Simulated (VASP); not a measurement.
# ScAl14 in VASP: single point with PBE

Aim: the single point of ScAl14 with PBE.

All numbers are computed with VASP 6.6.1; they aren't measurements. Logs are shortened: lines on timing, memory, paths and dates and some standing lists are left out, and cuts for length are marked.

## (1) The cell of the first run

The cell holds a slab with vacuum, 15 atoms: a = 4.949 Å, b = 4.949 Å, c = 21.332 Å, α = 90.00°, β = 90.00°, γ = 120.00°.

## (2) Single point, PBE

INCAR

```
SYSTEM = ScAl14
PREC = Accurate
ENCUT = 400
EDIFF = 1E-6
ISMEAR = 1
SIGMA = 0.1
LREAL = .False.
LASPH = .True.
NELM = 120
ALGO = Normal
ISIF = 2
LWAVE = .False.
LCHARG = .False.
LDIPOL = .True.
IDIPOL = 3
DIPOL = 0.5 0.5 0.500
GGA = PE
NBANDS = 40
GGA_COMPAT = .False.
NELMDL = -8
```

KPOINTS

```
Automatic mesh
0
Gamma
  9 9 1
  0 0 0
```

POSCAR

```
ScAl14
1.0
    4.2859434196      2.4744905870      0.0000000000
   -4.2859434196      2.4744905870      0.0000000000
    0.0000000000      0.0000000000     21.3318960797
Al Sc
14 1
Direct
    0.0021447975      0.0000000000      0.2800306917
    0.3333333333      0.6688114642      0.2800306917
    0.6645218692      0.3311885358      0.2800306917
    0.3333333333      1.0000000000      0.3906826410
    0.6666666667      0.6666666667      0.3918065093
    0.0000000000      0.3333333333      0.3918065093
    0.6672546289      1.0000000000      0.5004463066
   -0.0005879622      0.6660787044      0.5004463066
    0.3333333333      0.3339212956      0.5004463066
    0.0044621336      0.0000000000      0.6088919628
    0.3333333333      0.6711288003      0.6088919628
    0.6622045330      0.3288711997      0.6088919628
    0.6666666667      0.6666666667      0.7147407864
    0.0000000000      0.3333333333      0.7147407864
    0.3333333333      1.0000000000      0.7281017482
```

Potentials or basis: VASP PAW PBE potentials, release 64 (Al, Sc_sv).

Started as:

```
cat potpaw_PBE.64/Al/POTCAR potpaw_PBE.64/Sc_sv/POTCAR > POTCAR
mpirun -np 1 vasp_std > vasp.out
```

OUTCAR:

```text
SYSTEM = ScAl14
   PREC = Accurate
   ENCUT = 400
   EDIFF = 1E-6
   ISMEAR = 1
   LREAL = .False.
   LASPH = .True.
   NELM = 120
   ISIF = 2
   GGA = PE
   NELMDL = -8

 ion  position               nearest neighbor table
   1  0.002  0.000  0.280-   2 2.84   3 2.84   3 2.87   3 2.87   2 2.87   2 2.87   4 2.87   5 2.90
                             6 2.90
   2  0.333  0.669  0.280-   3 2.84   1 2.84   3 2.87   1 2.87   1 2.87   3 2.87   4 2.87   6 2.90
                             5 2.90
   3  0.665  0.331  0.280-   2 2.84   1 2.84   2 2.87   1 2.87   1 2.87   2 2.87   4 2.87   6 2.90
                             5 2.90
   4  0.333  0.000  0.391-   5 2.86   6 2.86   6 2.86   6 2.86   5 2.86   5 2.86   8 2.87   7 2.87
                             9 2.87   1 2.87   2 2.87   3 2.87
   5  0.667  0.667  0.392-   7 2.84   9 2.84   8 2.84   6 2.86   6 2.86   6 2.86   4 2.86   4 2.86
                             4 2.86   1 2.90   3 2.90   2 2.90
   6  0.000  0.333  0.392-   9 2.84   7 2.84   8 2.84   5 2.86   5 2.86   5 2.86   4 2.86   4 2.86
                             4 2.86   3 2.90   1 2.90   2 2.90
   7  0.667  0.000  0.500-  11 2.84  12 2.84   6 2.84   5 2.84  10 2.85   8 2.85   9 2.85   9 2.85
                             8 2.85   8 2.86   9 2.86   4 2.87
   8  0.999  0.666  0.500-  11 2.84  10 2.84   6 2.84   5 2.84  12 2.85   9 2.85   7 2.85   9 2.85
                             7 2.85   7 2.86   9 2.86   4 2.87
   9  0.333  0.334  0.500-  10 2.84  12 2.84   6 2.84   5 2.84  11 2.85   8 2.85   7 2.85   7 2.85
                             8 2.85   8 2.86   7 2.86   4 2.87
  10  0.004  0.000  0.609-  13 2.80  14 2.80  12 2.82  11 2.82   9 2.84   8 2.84   7 2.85  12 2.88
                            11 2.88  11 2.88  12 2.88  15 3.02
  11  0.333  0.671  0.609-  14 2.80  13 2.80  12 2.82  10 2.82   8 2.84   7 2.84   9 2.85  12 2.88
                            10 2.88  10 2.88  12 2.88  15 3.02
  12  0.662  0.329  0.609-  13 2.80  14 2.80  10 2.82  11 2.82   7 2.84   9 2.84   8 2.85  11 2.88
                            10 2.88  11 2.88  10 2.88  15 3.02
  13  0.667  0.667  0.715-  10 2.80  12 2.80  11 2.80  14 2.86  14 2.86  14 2.86  15 2.87  15 2.87
                            15 2.87
  14  0.000  0.333  0.715-  10 2.80  11 2.80  12 2.80  13 2.86  13 2.86  13 2.86  15 2.87  15 2.87
                            15 2.87
  15  0.333  0.000  0.728-  13 2.87  14 2.87  14 2.87  14 2.87  13 2.87  13 2.87  12 3.02  10 3.02
                            11 3.02

  LATTYP: Found a hexagonal cell.
 ALAT       =     4.9489811741
 C/A-ratio  =     4.3103611288

  Lattice vectors:

 A1 = (   4.2859434196,   2.4744905870,   0.0000000000)
 A2 = (  -4.2859434196,   2.4744905870,   0.0000000000)
 A3 = (   0.0000000000,   0.0000000000,  21.3318960797)

Analysis of symmetry for initial positions (statically):
=====================================================================
 Subroutine PRICEL returns:
 Original cell was already a primitive cell.

 Routine SETGRP: Setting up the symmetry group for a
 hexagonal supercell.

 Subroutine GETGRP returns: Found  6 space group operations
 (whereof  2 operations were pure point group operations)
 out of a pool of 24 trial point group operations.

The static configuration has the point symmetry C_1h.
 The point group associated with its full space group is C_3v.

Analysis of symmetry for dynamics (positions and initial velocities):
=====================================================================
 Subroutine PRICEL returns:
 Original cell was already a primitive cell.

 Routine SETGRP: Setting up the symmetry group for a
 hexagonal supercell.

 Subroutine GETGRP returns: Found  6 space group operations
 (whereof  2 operations were pure point group operations)
 out of a pool of 24 trial point group operations.

The dynamic configuration has the point symmetry C_1h.
 The point group associated with its full space group is C_3v.

 Subroutine INISYM returns: Found  6 space group operations
 (whereof  2 operations are pure point group operations),
 and found     1 'primitive' translations

----------------------------------------------------------------------------------------

                                     Primitive cell

  volume of cell :     452.4720

  direct lattice vectors                    reciprocal lattice vectors
     4.285943420  2.474490587  0.000000000     0.116660429  0.202061791  0.000000000
    -4.285943420  2.474490587  0.000000000    -0.116660429  0.202061791  0.000000000
     0.000000000  0.000000000 21.331896080     0.000000000  0.000000000  0.046878158

  length of vectors
[... 73 lines left out ...]
  0.444444  0.111111  0.000000      6.000000
  0.222222  0.222222  0.000000      6.000000
  0.333333  0.222222  0.000000     12.000000
  0.333333  0.333333  0.000000      2.000000
   k-points           NKPTS =     12   k-points in BZ     NKDIM =     12   number of bands    NBANDS=     40
   number of dos      NEDOS =    301   number of ions     NIONS =     15
   total plane-waves  NPLWV = 143360
   dimension x,y,z NGX =    32 NGY =   32 NGZ =  140
   dimension x,y,z NGXF=    64 NGYF=   64 NGZF=  280
   ions per type =              14   1
   NGX,Y,Z   is equivalent  to a cutoff of  10.75, 10.75, 10.91 a.u.
   NGXF,Y,Z  is equivalent  to a cutoff of  21.50, 21.50, 21.82 a.u.
 SYSTEM =  ScAl14
   PREC   = accura    normal or accurate (medium, high low for compatibility)
   ISTART =      0    job   : 0-new  1-cont  2-samecut
   ICHARG =      2    charge: 1-file 2-atom 10-const
   ISPIN  =      1    spin polarized calculation?
   LNONCOLLINEAR =      F non collinear calculations
   LSORBIT =      F    spin-orbit coupling
   LASPH  =      T    aspherical Exc in radial PAW
   ENCUT  =  400.0 eV  29.40 Ry    5.42 a.u.   8.07  8.07 34.79*2*pi/ulx,y,z
   NELM   =    120;   NELMIN=  2; NELMDL= -8     # of ELM steps
   EDIFF  = 0.1E-05   stopping-criterion for ELM
   LREAL  =      F    real-space projection
   EDIFFG = 0.1E-04   stopping-criterion for IOM
   NSW    =      0    number of steps for IOM
   IBRION =     -1    ionic relax: 0-MD 1-quasi-New 2-CG
   NFREE  =      0    steps in history (QN), initial steepest desc. (CG)
   ISIF   =      2    stress and relaxation
   ISYM   =      2    0-nonsym 1-usesym 2-fastsym
   POTIM  = 0.5000    time-step for ionic-motion
   TEBEG  =    0.0;   TEEND  =   0.0 temperature during run
   PSTRESS=    0.0 pullay stress
   NELECT =      53.0000    total number of electrons
   NUPDOWN=      -1.0000    fix difference up-down
   EMIN   =  10.00;   EMAX   =-10.00  energy-range for DOS
   EFERMI =   0.00;   METHOD = LEGACY
   ISMEAR =     1;   SIGMA  =   0.10  broadening in eV -4-tet -1-fermi 0-gaus
   EFERMI_NEDOS =   21; number of points for ismear=-14 and -15
   IALGO  =     38    algorithm
   IMIX   =      4    mixing-type and parameters
     AMIX     =   0.40;   BMIX     =  1.00
     AMIX_MAG =   1.60;   BMIX_MAG =  1.00
  volume/ion in A,a.u.               =      30.16       203.56
  Fermi-wavevector in a.u.,A,eV,Ry     =   0.801007  1.513683  8.729661  0.641612
  Thomas-Fermi vector in A             =   1.908411
   LORBIT       =      0    0 simple, 1 ext, 2 COOP (PROOUT), +10 PAW based schemes
   GGA     = PE    functional components
   LHFCALC =     F    Hartree Fock is set to
   AEXX    =    0.0000 exact exchange contribution
   IVDW    =     0    specifies the selected vdW correction
   LEPSILON=     F    determine dielectric tensor
   LRPA    =     F    only Hartree local field effects (RPA)
 non-spin polarized calculation
 Methfessel and Paxton  Order N= 1 SIGMA  =   0.10
  energy-cutoff  :      400.00
  volume of cell :      452.47
 maximum number of plane-waves:      8248
   NGX = 17   NGY = 17   NGZ = 69

 dipolmoment           0.000000      0.000000      0.467035 electrons x Angstroem

 number of electron      53.0000003 magnetization

 dipolmoment           0.000000      0.000000     -0.081511 electrons x Angstroem

 Free energy of the ion-electron system (eV)
  ---------------------------------------------------
  ext. energy  EPLUGINS =         0.00000000
  ---------------------------------------------------
  free energy    TOTEN  =       -57.09438932 eV

  energy without entropy =      -57.08817636  energy(sigma->0) =      -57.09231833

 E-fermi :   2.6882     XC(G=0):  -6.5274

 val. band max:        2.6825971484   @ k =   0.2222   0.0000   0.0000
 cond. band min:       2.7470324676   @ k =   0.3333   0.3333   0.0000
 fundamental gap:      0.0644353192
 Fermi energy:         2.6882063398

 k-point     1 :       0.0000    0.0000    0.0000
  band No.  band energies     occupation
      1     -46.9623      2.00000
      2     -25.7457      2.00000
      3     -25.5873      2.00000
      4     -25.5873      2.00000
      5      -8.1396      2.00000
      6      -7.2945      2.00000
[... 481 lines left out ...]
     37       4.9522      0.00000
     38       5.4182      0.00000
 [bands above 38 left out]

------------------------ aborting loop because EDIFF is reached ----------------------------------------

 vacuum level on the upper side and lower side of the slab       (xc-potential included)        -0.779        -0.069

  FORCE on cell =-STRESS in cart. coord.  units (eV):
  Direction    XX          YY          ZZ          XY          YZ          ZX
  --------------------------------------------------------------------------------------
  -------------------------------------------------------------------------------------
  Total       -0.8190237     -0.8190237     -0.0454754      0.0000000     -0.0000000      0.0000000
  in kB       -2.9001158     -2.9001158     -0.1610257      0.0000000     -0.0000000      0.0000000
  external PRESSURE =      -1.9870858 kB  Pullay stress =       0.0000000 kB

 VOLUME and BASIS-vectors are now :
 -----------------------------------------------------------------------------
  energy-cutoff  :      400.00
  volume of cell :      452.47
      direct lattice vectors                 reciprocal lattice vectors
     4.285943420  2.474490587  0.000000000     0.116660429  0.202061791  0.000000000
    -4.285943420  2.474490587  0.000000000    -0.116660429  0.202061791  0.000000000
     0.000000000  0.000000000 21.331896080     0.000000000  0.000000000  0.046878158

 POSITION                                       TOTAL-FORCE (eV/Angst)
 -----------------------------------------------------------------------------------
      0.00919      0.00531      5.97359         0.000558      0.000322     -0.001509
     -1.43784      2.47980      5.97359        -0.000558      0.000322     -0.001509
      1.42865      2.46388      5.97359        -0.000000     -0.000645     -0.001509
      1.42865      0.82483      8.33400        -0.000000      0.000000      0.004075
      0.00000      3.29932      8.35798        -0.000000      0.000000     -0.002890
     -1.42865      0.82483      8.35798        -0.000000      0.000000     -0.002890
      2.85982      1.65112     10.67547         0.000509      0.000294      0.001414
      1.42865      4.12124     10.67547        -0.000000     -0.000587      0.001414
     -0.00252      1.65112     10.67547        -0.000509      0.000294      0.001414
      0.01912      0.01104     12.98882         0.001615      0.000932      0.001793
     -1.44777      2.48553     12.98882        -0.001615      0.000932      0.001793
      1.42865      2.45241     12.98882        -0.000000     -0.001864      0.001793
      0.00000      3.29932     15.24678        -0.000000      0.000000     -0.008170
     -1.42865      0.82483     15.24678         0.000000      0.000000     -0.008170
      1.42865      0.82483     15.53179        -0.000000      0.000000      0.012948
 -----------------------------------------------------------------------------------
    total drift:                               -0.000017     -0.000010      0.000242

  FREE ENERGIE OF THE ION-ELECTRON SYSTEM (eV)
  ---------------------------------------------------
  free  energy   TOTEN  =       -57.0943893168 eV

  energy  without entropy=      -57.0881763585  energy(sigma->0) =      -57.09231833

 vacuum level on the upper side and lower side of the slab         5.654         6.401
```

Wall time 5.2 min (1 thread of Intel Xeon 8481C, shared host); peak memory 0.43 GiB.

What came out:

- Free energy: -57.0944 eV
- Largest force: 0.013 eV/Å
- Band gap on the k mesh: zero (an odd number of electrons rules out a gap without spin polarisation)

Forces on the atoms (eV/Å):
```
Al   0.001  0.000 -0.002
Al  -0.001  0.000 -0.002
Al   0.000 -0.001 -0.002
Al   0.000  0.000  0.004
Al   0.000  0.000 -0.003
Al   0.000  0.000 -0.003
Al   0.001  0.000  0.001
Al   0.000 -0.001  0.001
Al  -0.001  0.000  0.001
Al   0.002  0.001  0.002
Al  -0.002  0.001  0.002
Al   0.000 -0.002  0.002
Al   0.000  0.000 -0.008
Al   0.000  0.000 -0.008
Sc   0.000  0.000  0.013
```

Levels at points of the mesh, in eV from the Fermi level:
| k point | band 24 | band 25 | band 26 | band 27 | band 28 | band 29 |
| --- | --- | --- | --- | --- | --- | --- |
| (0.00, 0.00, 0.00) | -1.67 | -1.53 | -1.24 | -0.87 | -0.79 | -0.79 |

The gap in the log of VASP goes by the Fermi energy; the results here count the filled bands.